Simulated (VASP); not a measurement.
# Ti3Ag (Pm-3m) in VASP: further runs

The runs below take Ti3Ag through relaxation of cell and atoms, single point, with LDA.

All numbers are computed with VASP 6.6.1; they aren't measurements. Logs are shortened: lines on timing, memory, paths and dates and some standing lists are left out, and cuts for length are marked.

## Step 1: The cell of the first run

It takes space group Pm-3m (No. 221, cubic). The conventional cell has a = 4.470 Å, b = 4.470 Å, c = 4.470 Å, α = 90.00°, β = 90.00°, γ = 90.00°. Ag (site symmetry m-3m) has 6 Ti at 2.23 Å within 3.0 Å. Ti (site symmetry 4/mmm) has 2 Ag at 2.23 Å within 3.0 Å.

## Step 2: Relaxation of cell and atoms, LDA, target pressure 10 GPa, at which the enthalpy is minimised

INCAR

```
SYSTEM = Ti3Ag
PREC     = Accurate       ! precision mode
ENCUT    = 500            ! plane-wave cutoff, eV
EDIFF    = 1E-7           ! SCF threshold, eV
ISMEAR   = -1             ! smearing method
SIGMA    = 0.1            ! smearing width, eV
LREAL    = .FALSE.        ! projectors in reciprocal space
LASPH    = .TRUE.         ! aspherical terms in the spheres
NELM     = 120            ! most SCF steps
ALGO     = Normal         ! electronic algorithm
ISIF     = 3              ! what is computed and relaxed
LWAVE    = .FALSE.        ! write WAVECAR
LCHARG   = .FALSE.        ! write CHGCAR
GGA      = CA             ! functional
IBRION   = 2              ! ionic algorithm
NSW      = 80             ! ionic steps
EDIFFG   = -0.01          ! ionic threshold
PSTRESS  = 100.0        
GGA_COMPAT= .FALSE.      
NELMIN   = 4
```

KPOINTS

```
Automatic mesh
0
G
  5 5 5
  0 0 0
```

POSCAR

```
Ti3Ag
1.0
    4.4700000000      0.0000000000      0.0000000000
    0.0000000000      4.4700000000      0.0000000000
    0.0000000000      0.0000000000      4.4700000000
Ag Ti
1 3
Direct
    0.0000000000      0.0000000000      0.0000000000
    0.5000000000      0.0000000000      0.0000000000
    0.0000000000      0.0000000000      0.5000000000
    0.0000000000      0.5000000000      0.0000000000
```

Potentials or basis: VASP PAW LDA potentials, release 64 (Ag, Ti_sv).

Launch:

```sh
> cat potpaw_LDA.64/Ag/POTCAR potpaw_LDA.64/Ti_sv/POTCAR > POTCAR
> mpirun -np 1 vasp_std > vasp.out
```

OUTCAR:

```text
SYSTEM = Ti3Ag
   PREC = Accurate
   ENCUT = 500
   EDIFF = 1E-7
   ISMEAR = -1
   LREAL = .FALSE.
   LASPH = .TRUE.
   NELM = 120
   ISIF = 3
   GGA = CA
   IBRION = 2
   NSW = 80
   EDIFFG = -0.01
   PSTRESS = 100.0
   NELMIN = 4

 ion  position               nearest neighbor table
   1  0.000  0.000  0.000-   2 2.23   3 2.23   4 2.23   3 2.23   4 2.23   2 2.23
   2  0.500  0.000  0.000-   1 2.23   1 2.23
   3  0.000  0.000  0.500-   1 2.23   1 2.23
   4  0.000  0.500  0.000-   1 2.23   1 2.23

  LATTYP: Found a simple cubic cell.
 ALAT       =     4.4700000000

  Lattice vectors:

 A1 = (   4.4700000000,   0.0000000000,   0.0000000000)
 A2 = (   0.0000000000,   4.4700000000,   0.0000000000)
 A3 = (   0.0000000000,   0.0000000000,   4.4700000000)

Analysis of symmetry for initial positions (statically):
=====================================================================
 Subroutine PRICEL returns:
 Original cell was already a primitive cell.

 Routine SETGRP: Setting up the symmetry group for a
 simple cubic supercell.

 Subroutine GETGRP returns: Found 48 space group operations
 (whereof 48 operations were pure point group operations)
 out of a pool of 48 trial point group operations.

The static configuration has the point symmetry O_h .

Analysis of symmetry for dynamics (positions and initial velocities):
=====================================================================
 Subroutine PRICEL returns:
 Original cell was already a primitive cell.

 Routine SETGRP: Setting up the symmetry group for a
 simple cubic supercell.

 Subroutine GETGRP returns: Found 48 space group operations
 (whereof 48 operations were pure point group operations)
 out of a pool of 48 trial point group operations.

The dynamic configuration has the point symmetry O_h .

 Subroutine INISYM returns: Found 48 space group operations
 (whereof 48 operations are pure point group operations),
 and found     1 'primitive' translations

----------------------------------------------------------------------------------------

                                     Primitive cell

  volume of cell :      89.3146

  direct lattice vectors                    reciprocal lattice vectors
     4.470000000  0.000000000  0.000000000     0.223713647  0.000000000  0.000000000
     0.000000000  4.470000000  0.000000000     0.000000000  0.223713647  0.000000000
     0.000000000  0.000000000  4.470000000     0.000000000  0.000000000  0.223713647

[... 36 lines left out ...]

 Subroutine IBZKPT returns following result:
 ===========================================

 Found     10 irreducible k-points:

 Following reciprocal coordinates:
            Coordinates               Weight
  0.000000  0.000000  0.000000      1.000000
  0.200000  0.000000  0.000000      6.000000
  0.400000  0.000000  0.000000      6.000000
  0.200000  0.200000  0.000000     12.000000
  0.400000  0.200000  0.000000     24.000000
  0.400000  0.400000  0.000000     12.000000
  0.200000  0.200000  0.200000      8.000000
  0.400000  0.200000  0.200000     24.000000
  0.400000  0.400000  0.200000     24.000000
  0.400000  0.400000  0.400000      8.000000
   k-points           NKPTS =     10   k-points in BZ     NKDIM =     10   number of bands    NBANDS=     28
   number of dos      NEDOS =    301   number of ions     NIONS =      4
   total plane-waves  NPLWV =  46656
   dimension x,y,z NGX =    36 NGY =   36 NGZ =   36
   dimension x,y,z NGXF=    72 NGYF=   72 NGZF=   72
   ions per type =               1   3
   NGX,Y,Z   is equivalent  to a cutoff of  13.39, 13.39, 13.39 a.u.
   NGXF,Y,Z  is equivalent  to a cutoff of  26.78, 26.78, 26.78 a.u.
 SYSTEM =  Ti3Ag
   PREC   = accura    normal or accurate (medium, high low for compatibility)
   ISTART =      0    job   : 0-new  1-cont  2-samecut
   ICHARG =      2    charge: 1-file 2-atom 10-const
   ISPIN  =      1    spin polarized calculation?
   LNONCOLLINEAR =      F non collinear calculations
   LSORBIT =      F    spin-orbit coupling
   LASPH  =      T    aspherical Exc in radial PAW
   ENCUT  =  500.0 eV  36.75 Ry    6.06 a.u.   8.15  8.15  8.15*2*pi/ulx,y,z
   NELM   =    120;   NELMIN=  4; NELMDL= -5     # of ELM steps
   EDIFF  = 0.1E-06   stopping-criterion for ELM
   LREAL  =      F    real-space projection
   EDIFFG = -.1E-01   stopping-criterion for IOM
   NSW    =     80    number of steps for IOM
   IBRION =      2    ionic relax: 0-MD 1-quasi-New 2-CG
   NFREE  =      1    steps in history (QN), initial steepest desc. (CG)
   ISIF   =      3    stress and relaxation
   ISYM   =      2    0-nonsym 1-usesym 2-fastsym
   POTIM  = 0.5000    time-step for ionic-motion
   TEBEG  =    0.0;   TEEND  =   0.0 temperature during run
   PSTRESS=  100.0 pullay stress
   NELECT =      47.0000    total number of electrons
   NUPDOWN=      -1.0000    fix difference up-down
   EMIN   =  10.00;   EMAX   =-10.00  energy-range for DOS
   EFERMI =   0.00;   METHOD = LEGACY
   ISMEAR =    -1;   SIGMA  =   0.10  broadening in eV -4-tet -1-fermi 0-gaus
   EFERMI_NEDOS =   21; number of points for ismear=-14 and -15
   IALGO  =     38    algorithm
   IMIX   =      4    mixing-type and parameters
     AMIX     =   0.40;   BMIX     =  1.00
     AMIX_MAG =   1.60;   BMIX_MAG =  1.00
  volume/ion in A,a.u.               =      22.33       150.68
  Fermi-wavevector in a.u.,A,eV,Ry     =   1.321701  2.497653 23.767934  1.746894
  Thomas-Fermi vector in A             =   2.451436
   LORBIT       =      0    0 simple, 1 ext, 2 COOP (PROOUT), +10 PAW based schemes
   GGA     = CA    functional components
   LHFCALC =     F    Hartree Fock is set to
   AEXX    =    0.0000 exact exchange contribution
   IVDW    =     0    specifies the selected vdW correction
   LEPSILON=     F    determine dielectric tensor
   LRPA    =     F    only Hartree local field effects (RPA)
 conjugate gradient relaxation of ions
 non-spin polarized calculation
  energy-cutoff  :      500.00
  volume of cell :       89.31
 maximum number of plane-waves:      2301
 NGX is ok and might be reduce to    36

--------------------------------------- Ionic step        1  -------------------------------------------

 number of electron      46.9999978 magnetization

 Free energy of the ion-electron system (eV)
  ---------------------------------------------------
  ext. energy  EPLUGINS =         0.00000000
  ---------------------------------------------------
  free energy    TOTEN  =       -20.32683880 eV

  energy without entropy =      -20.05297283  energy(sigma->0) =      -20.18990582

 E-fermi :   5.7943     XC(G=0): -10.2756

 val. band max:        5.7927169453   @ k =   0.4000   0.2000   0.2000
 cond. band min:       5.8308603508   @ k =   0.4000   0.4000   0.4000
 fundamental gap:      0.0381434055
 Fermi energy:         5.7943142146
[... 744 lines left out ...]
--------------------------------------- Ionic step        4  -------------------------------------------

 number of electron      47.0000009 magnetization

 Free energy of the ion-electron system (eV)
  ---------------------------------------------------
  ext. energy  EPLUGINS =         0.00000000
  ---------------------------------------------------
  free energy    TOTEN  =       -21.53667933 eV

  energy without entropy =      -21.22922395  energy(sigma->0) =      -21.38295164

 E-fermi :   4.7584     XC(G=0):  -9.7478

 val. band max:        4.7425920815   @ k =   0.2000   0.2000   0.0000
 cond. band min:       4.7685656372   @ k =   0.4000   0.2000   0.2000
 fundamental gap:      0.0259735557
 Fermi energy:         4.7584498597
[... 343 lines left out ...]
  energy  without entropy=      -21.2292239469  energy(sigma->0) =      -21.38295164

  enthalpy is  TOTEN    =       -15.2485584022 eV   P V=        6.2881209320

 reached required accuracy - stopping structural energy minimisation
```

CONTCAR:

```text
Ti3Ag
   1.00000000000000
     4.6531153910799778    0.0000000000000000    0.0000000000000000
     0.0000000000000000    4.6531153910799778    0.0000000000000000
    -0.0000000000000000   -0.0000000000000000    4.6531153910799778
  Ag              Ti
     1     3
Direct
     0.0000000000000000    0.0000000000000000    0.0000000000000000
     0.5000000000000000    0.0000000000000000    0.0000000000000000
     0.0000000000000000    0.0000000000000000    0.5000000000000000
     0.0000000000000000    0.5000000000000000    0.0000000000000000

  0.00000000E+00  0.00000000E+00  0.00000000E+00
  0.00000000E+00  0.00000000E+00  0.00000000E+00
  0.00000000E+00  0.00000000E+00  0.00000000E+00
  0.00000000E+00  0.00000000E+00  0.00000000E+00
```

It took 1.7 min on 1 thread of Intel Xeon 8481C, shared host; peak memory 0.19 GiB.

Results:

| Property | Result |
| --- | --- |
| Free energy | -21.5367 eV |
| Relaxed volume | 25.19 Å³/atom |
| Relaxed cell | a = 4.653 Å, b = 4.653 Å, c = 4.653 Å, α = 90.00°, β = 90.00°, γ = 90.00° |
| Space group after relaxing (to 0.1 Å) | Pm-3m (No. 221) |
| Energy change on relaxing (the run minimises the enthalpy) | -302.5 meV/atom |
| Ionic steps | 4 |
| Pressure after relaxing | 9.9 GPa |
| Band gap on the k mesh | zero (an odd number of electrons rules out a gap without spin polarisation) |

The path:
```
step  energy change (eV)  largest force (eV/Å)  pressure (GPa)  volume (Å³)
   1              0.0000                0.0000           25.33        89.31
   2             -1.5126                0.0000           -2.99       119.88
   3             -1.2378                0.0000            9.48       101.21
   4             -1.2098                0.0000            9.94       100.75
```

Final structure:
```xyz
4
Lattice="4.6531 0.0000 0.0000 0.0000 4.6531 0.0000 0.0000 0.0000 4.6531" Properties=species:S:1:pos:R:3 pbc="T T T"
Ag    0.0000    0.0000    0.0000
Ti    2.3266    0.0000    0.0000
Ti    0.0000    0.0000    2.3266
Ti    0.0000    2.3266    0.0000
```

Levels at points of the mesh, in eV from the Fermi level:
| k point | band 20 | band 21 | band 22 | band 23 | band 24 | band 25 | band 26 | band 27 | band 28 |
| --- | --- | --- | --- | --- | --- | --- | --- | --- | --- |
| (0.00, 0.00, 0.00) | -0.75 | -0.75 | 0.32 | 0.32 | 0.32 | 1.18 | 1.18 | 1.18 | 1.27 |

Caveat: the cell is relaxed towards a set pressure, so the run minimises the enthalpy, not the energy.

## Step 3: Single point, LDA

This run uses another cell than the first one, of 14.14 Å³/atom.

INCAR

```
SYSTEM = Ti3Ag
  ALGO = Normal
  EDIFF = 1E-6
  ENCUT = 500
  GGA = CA
  GGA_COMPAT = .FALSE.
  ISIF = 2
  ISMEAR = -1
  LASPH = .TRUE.
  LCHARG = .FALSE.
  LREAL = .FALSE.
  LWAVE = .FALSE.
  NBANDS = 32
  NELM = 120
  PREC = Accurate
  SIGMA = 0.1
```

KPOINTS

```
k-points
0
G
  6 6 6
  0 0 0
```

POSCAR

```
Ti3Ag
1.0
    3.8389404107      0.0000000000      0.0000000000
    0.0000000000      3.8389404107      0.0000000000
    0.0000000000      0.0000000000      3.8389404107
Ag Ti
1 3
Direct
    0.0000000000      0.0000000000      0.0000000000
    0.0000000000      0.5000000000      0.5000000000
    0.5000000000      0.0000000000      0.5000000000
    0.5000000000      0.5000000000      0.0000000000
```

Potentials or basis: VASP PAW LDA potentials, release 64 (Ag, Ti_sv).

Launch:

```sh
> cat potpaw_LDA.64/Ag/POTCAR potpaw_LDA.64/Ti_sv/POTCAR > POTCAR
> mpirun -np 1 vasp_std > vasp.out
```

Run time: 14 s. Hardware: 1 thread of Intel Xeon 8481C, shared host; peak memory 0.15 GiB.

The run converged. Its results:

```yaml
Free_energy: -28.9457 eV
Pressure: 19.9 GPa
Band_gap_on_the_k_mesh: zero (an odd number of electrons rules out a gap without spin polarisation)
```

Levels at points of the mesh, in eV from the Fermi level:
| k point | band 20 | band 21 | band 22 | band 23 | band 24 | band 25 | band 26 | band 27 |
| --- | --- | --- | --- | --- | --- | --- | --- | --- |
| (0.00, 0.00, 0.00) | -0.72 | -0.72 | -0.72 | 0.02 | 0.02 | 2.89 | 2.89 | 2.89 |
| (0.50, 0.00, 0.00) | -2.18 | -0.94 | -0.82 | -0.82 | 1.04 | 1.04 | 1.09 | 1.24 |
| (0.50, 0.50, 0.00) | -2.51 | -1.03 | -1.01 | -0.43 | -0.29 | -0.29 | 1.31 | 1.31 |
| (0.50, 0.50, 0.50) | -1.16 | -1.16 | 0.50 | 0.50 | 0.50 | 0.73 | 0.73 | 0.73 |

Caveat: the cell stands under pressure.

## Step 4: Relaxation of cell and atoms, LDA, target pressure 20 GPa, at which the enthalpy is minimised

INCAR

```
PREC = Accurate
ENCUT = 500
EDIFF = 1E-7
ISMEAR = -1
SIGMA = 0.1
LREAL = F
LASPH = T
NELM = 120
ALGO = Normal
ISIF = 3
LWAVE = F
LCHARG = F
GGA = CA
IBRION = 2
NSW = 80
EDIFFG = -0.01
PSTRESS = 200.0
GGA_COMPAT = F
NELMIN = 4
```

KPOINTS

```
regular mesh
0
Gamma
  5 5 5
```

POSCAR

```
Ti3Ag
1.0
    4.4700000000      0.0000000000      0.0000000000
    0.0000000000      4.4700000000      0.0000000000
    0.0000000000      0.0000000000      4.4700000000
Ag Ti
1 3
Direct
    0.0000000000      0.0000000000      0.0000000000
    0.5000000000      0.0000000000      0.0000000000
    0.0000000000      0.0000000000      0.5000000000
    0.0000000000      0.5000000000      0.0000000000
```

Launch:

```sh
> cat potpaw_LDA.64/Ag/POTCAR potpaw_LDA.64/Ti_sv/POTCAR > POTCAR
> mpirun -np 1 vasp_std > vasp.out
```

Run time: 1.9 min. Hardware: 1 thread of Intel Xeon (Emerald Rapids), shared host; peak memory 0.19 GiB.

It converged, with:

* Free energy: -20.7940 eV
* Relaxed volume: 23.16 Å³/atom
* Relaxed cell: a = 4.525 Å, b = 4.525 Å, c = 4.525 Å, α = 90.00°, β = 90.00°, γ = 90.00°
* Space group after relaxing (to 0.1 Å): Pm-3m (No. 221)
* Energy change on relaxing (the run minimises the enthalpy): -116.8 meV/atom
* Ionic steps: 4
* Pressure after relaxing: 20.0 GPa
* Band gap on the k mesh: zero (an odd number of electrons rules out a gap without spin polarisation)

Step by step:
| step | energy change (eV) | largest force (eV/Å) | pressure (GPa) | volume (Å³) |
| --- | --- | --- | --- | --- |
| 1 | 0.0000 | 0.0000 | 25.33 | 89.31 |
| 2 | -1.1112 | 0.0000 | 11.50 | 99.27 |
| 3 | -0.4764 | 0.0000 | 19.89 | 92.70 |
| 4 | -0.4671 | 0.0000 | 19.99 | 92.63 |

Final structure:
```yaml
crystal:
  lattice:
    - [4.52458, 0.00000, 0.00000]
    - [0.00000, 4.52458, 0.00000]
    - [0.00000, 0.00000, 4.52458]
  atoms:
    - { symbol: Ag, position: [0.00000, 0.00000, 0.00000] }
    - { symbol: Ti, position: [0.50000, 0.00000, 0.00000] }
    - { symbol: Ti, position: [0.00000, 0.00000, 0.50000] }
    - { symbol: Ti, position: [0.00000, 0.50000, 0.00000] }
```

Levels at points of the mesh, in eV from the Fermi level:
| k point | band 21 | band 22 | band 23 | band 24 | band 25 | band 26 |
| --- | --- | --- | --- | --- | --- | --- |
| (0.00, 0.00, 0.00) | -0.84 | 0.40 | 0.40 | 0.40 | 1.34 | 1.34 |

Caveat: the cell is relaxed towards a set pressure, so the run minimises the enthalpy, not the energy.

## Step 5: Single point, LDA

This run uses another cell than the first one, of 25.17 Å³/atom.

INCAR

```
SYSTEM = Ti3Ag
PREC = Accurate ; ENCUT = 500
EDIFF = 1E-6 ; ISMEAR = -1
SIGMA = 0.1 ; LREAL = .False.
LASPH = .True. ; NELM = 120
ALGO = Normal ; ISIF = 2
LWAVE = .False. ; LCHARG = .False.
NBANDS = 32 ; GGA_COMPAT = .False.
```

KPOINTS

```
regular mesh
0
Gamma
  5 5 5
  0 0 0
```

POSCAR

```
Ti3Ag
1.0
    4.6523858799      0.0000000000      0.0000000000
    0.0000000000      4.6523858799      0.0000000000
    0.0000000000      0.0000000000      4.6523858799
Ag Ti
1 3
Direct
    0.0000000000      0.0000000000      0.0000000000
    0.5000000000      0.0000000000      0.0000000000
    0.0000000000      0.0000000000      0.5000000000
    0.0000000000      0.5000000000      0.0000000000
```

Launch:

```sh
> cat potpaw_LDA.64/Ag/POTCAR potpaw_LDA.64/Ti_sv/POTCAR > POTCAR
> mpirun -np 1 vasp_std > vasp.out
```

Run time: 32 s. Hardware: 1 thread of Intel Xeon 8481C, shared host; peak memory 0.18 GiB.

The run converged. Its results:

* Free energy: -21.5405 eV
* Pressure: 10.1 GPa
* Band gap on the k mesh: zero (an odd number of electrons rules out a gap without spin polarisation)

Levels at points of the mesh, in eV from the Fermi level:
| k point | band 21 | band 22 | band 23 | band 24 | band 25 | band 26 | band 27 | band 28 |
| --- | --- | --- | --- | --- | --- | --- | --- | --- |
| (0.00, 0.00, 0.00) | -0.75 | 0.32 | 0.32 | 0.32 | 1.18 | 1.18 | 1.18 | 1.27 |

Caveat: the cell stands under pressure.

## Step 6: Summary

```tsv
task	cell	k mesh	gap on the mesh (eV)	pressure (GPa)
relaxation of cell and atoms	relaxed to 10 GPa from a = 4.470 Å, 4 atoms, atomic positions A	5 × 5 × 5	none	9.9
single point	a = 3.839 Å, 4 atoms, atomic positions B	6 × 6 × 6	none	19.9
relaxation of cell and atoms	relaxed to 20 GPa from a = 4.470 Å, 4 atoms, atomic positions A	5 × 5 × 5	none	20.0
single point	a = 4.652 Å, 4 atoms, atomic positions A	5 × 5 × 5	none	10.1
```

Alike in all rows: level LDA; potentials or basis VASP PAW LDA potentials, release 64 (Ag, Ti_sv); no spin polarisation; cutoff (eV) 500; smearing fermi-dirac 0.1 eV.

Caveats: the cell is relaxed towards a set pressure, so the run minimises the enthalpy, not the energy (at least some runs); the cell stands under pressure (at least some runs).

Absolute energies hang on the potentials; compare differences alone.

The gap in the log of VASP goes by the Fermi energy; the results here count the filled bands.